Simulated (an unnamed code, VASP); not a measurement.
# One calculation of FePt2, two programs

```
Fe Pt
1.0
     3.87739    0.00000    0.00000
    -1.93869    3.35792    0.00000
     0.00000    0.00000    8.15946
Fe Pt
2 4
Direct
  0.33333 0.66667 0.32971
  0.33333 0.66667 0.67029
  0.33333 0.66667 0.00000
  0.66667 0.33333 0.17765
  0.66667 0.33333 0.50000
  0.66667 0.33333 0.82235
```

Alike in both runs: functional PBE; k mesh 6 × 6 × 2; occupations gaussian, width 0.1 eV; collinear spin.

The unnamed code relaxed the structure, and its values are those at the end. VASP's run is a single point on that final structure, the one shown.

|  | VASP | unnamed code |
| --- | --- | --- |
| version | VASP 6.6.1 | unnamed code |
| potentials or method | VASP PAW PBE potentials, release 64 (Fe, Pt) | scalar-relativistic, plane waves, PAW |
| plane-wave cutoff (eV) | 520 | 420 |
| valence electrons in the cell | 56 | 104 |

```tsv
	VASP	unnamed code	unnamed code less VASP
gap on the k mesh at the Fermi level (eV)	none	none	-
pressure (GPa)	-0.3	0.0	+0.34
rms of the force components (eV/Å)	0.004	0.000	-0.0040
net moment per atom (μB)	1.36	1.36	0.000
size of the moment on the site where the two differ most (μB)	3.22	3.24	+0.020
```

Site moments also hang on the region over which each program counts them. A gap of «none» marks a metal or a gap that the smearing closes. The functional is the same, so the differences come from potentials, cutoffs and numerics. VASP's potentials hold 56 valence electrons a cell and the unnamed code's 104, so a difference there can come from the potentials and not from the codes.

The k mesh is coarse, so the values compare programs but aren't converged. Neither program's run includes spin-orbit coupling.

Time and hardware:

- unnamed code: 25 s of wall time on 4 threads of an Intel Xeon 6975P-C (Granite Rapids), started by `dft run input.yaml --threads 4 --pin off --max-ram 8192MiB --backend cpu --events-out ev --progress --plain --runs-dir out`.

Each run was timed once on a host shared with other jobs, which can slow it. The unnamed code's time covers its whole relaxation, of 7 steps. The unnamed code was a development build.
